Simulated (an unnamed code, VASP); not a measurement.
MgAg2SnSe4 in VASP and in the unnamed code

```
CELL_PARAMETERS angstrom
-3.05048 3.05048 5.89169
3.05048 -3.05048 5.89169
3.05048 3.05048 -5.89169
ATOMIC_POSITIONS crystal
Ag 0.00000 0.00000 0.00000
Ag 0.75000 0.25000 0.50000
Mg 0.25000 0.75000 0.50000
Sn 0.50000 0.50000 0.00000
Se 0.13795 0.62160 0.01005
Se 0.37840 0.38845 0.51635
Se 0.61155 0.12790 0.98995
Se 0.87210 0.86205 0.48365
```

Alike in both runs: task single point; functional PBE; k mesh 6 × 6 × 6; occupations fermi-dirac, width 0.02 eV; no spin polarisation.

|  | VASP | unnamed code |
| --- | --- | --- |
| version | VASP 6.6.1 | unnamed code |
| potentials or method | VASP PAW PBE potentials, release 64 (Ag, Mg, Sn_d, Se) | plane waves, PAW |
| plane-wave cutoff (eV) | 520 | 420 |
| valence electrons in the cell | 62 | 126 |

```tsv
	VASP	unnamed code	unnamed code less VASP
pressure (GPa)	1.5	1.5	+0.01
rms of the force components (eV/Å)	0.092	0.090	-0.0027
```

Atom by atom the forces differ by 0.004 eV/Å (rms over components). VASP's potentials hold 62 valence electrons a cell and the unnamed code's 126, so a difference there can come from the potentials and not from the codes.

Run times:

|  | VASP | unnamed code |
| --- | --- | --- |
| wall time | not given | 42 s |
| run on | 1 core | 2 threads |
| processor | Intel Xeon Platinum 8259CL (Skylake/Cascade Lake) | AMD EPYC 7R13 (Zen 3) |
| launch command | `mpirun -np 1 vasp_std > vasp.out` | `dft run input.yaml --threads 2 --pin off --max-ram 20275MiB --backend cpu --events-out ev --progress --plain --runs-dir out` |

Each time is that of a single run on a shared host, so it is rough. A run may also have computed things that aren't shown. The unnamed code was a development build.
